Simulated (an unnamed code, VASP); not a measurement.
ScAl3: VASP beside the unnamed code

The input INCAR:

```
SYSTEM = ScAl3
  PREC = Accurate
  ENCUT = 600
  EDIFF = 1E-7
  ISMEAR = 0
  SIGMA = 0.1
  LREAL = .FALSE.
  LASPH = .TRUE.
  NELM = 80
  ALGO = Normal
  ISIF = 3
  LWAVE = .FALSE.
  LCHARG = .FALSE.
  GGA = PE
  IVDW = 12
  IBRION = 2
  NSW = 100
  EDIFFG = -0.005
```

Contents of KPOINTS:

```
regular mesh
0
G
  10 10 10
  0 0 0
```

File POSCAR:

```
ScAl3
1.0
    4.0878065700      0.0000000000      0.0000000000
    0.0000000000      4.0878065700      0.0000000000
    0.0000000000      0.0000000000      4.0878065700
Sc Al
1 3
Direct
    0.0000000000      0.0000000000      0.0000000000
    0.5000000000      0.0000000000      0.5000000000
    0.0000000000      0.5000000000      0.5000000000
    0.5000000000      0.5000000000      0.0000000000
```

Input for the unnamed code:

```yaml
crystal:
  lattice:
    - [4.08780657, 0.0, 0.0]
    - [0.0, 4.08780657, 0.0]
    - [0.0, 0.0, 4.08780657]
  atoms:
    - { symbol: Sc, position: [0.0, 0.0, 0.0] }
    - { symbol: Al, position: [0.5, 0.0, 0.5] }
    - { symbol: Al, position: [0.0, 0.5, 0.5] }
    - { symbol: Al, position: [0.5, 0.5, 0.0] }
basis:
  ecutwfc: 420
kpoints:
  mp_grid: { grid: [10, 10, 10] }
hamiltonian:
  xc: pbe
  dispersion: d3bj
scf:
  occupations: { method: gaussian, width: 0.1 }
output:
  forces: true
  stress: true
  eigenvalues: true
  write_density: true
  write_potential: true
  elf: true
  volumetric_format: npy
relax:
  adjacent_minimum: "off"
  f_tol: 0.005
  max_steps: 80
  cell: { stress_tol: 0.05 }
```

Alike in both runs: task relaxation of cell and atoms; functional PBE; dispersion D3(BJ); k mesh 10 × 10 × 10; occupations gaussian, width 0.1 eV; no spin polarisation.

|  | VASP | unnamed code |
| --- | --- | --- |
| version | VASP 6.6.1 | unnamed code |
| potentials or method | VASP PAW PBE potentials, release 64 (Sc_sv, Al) | scalar-relativistic, plane waves, PAW |
| plane-wave cutoff (eV) | 600 | 420 |
| valence electrons in the cell | 20 | 20 |

The unnamed code gave:

| Item | Value |
| --- | --- |
| gap on the k mesh at the Fermi level, each at its own relaxed structure (eV) | none |
| relaxed volume (Å³/atom) | 16.59 |
| relaxed length of the cell vector where the two differ most in proportion (Å) | 4.049 |

Problem. Estimate VASP's values.

Solution. gap on the k mesh at the Fermi level, each at its own relaxed structure (eV): none; relaxed volume (Å³/atom): 16.60; relaxed length of the cell vector where the two differ most in proportion (Å): 4.049.

A gap of «none» marks a metal or a gap that the smearing closes.

Run times:

- unnamed code: 21 s of wall time on 2 threads of an Intel Xeon at 2.5 GHz (Skylake/Cascade Lake), started by `dft run input.yaml --threads 2 --pin off --max-ram 5120MiB --backend cpu --events-out ev --progress --plain --runs-dir out`.

Each run was timed once on a host shared with other jobs, which can slow it. The unnamed code's time covers its whole relaxation, of 5 steps. The unnamed code was a development build.
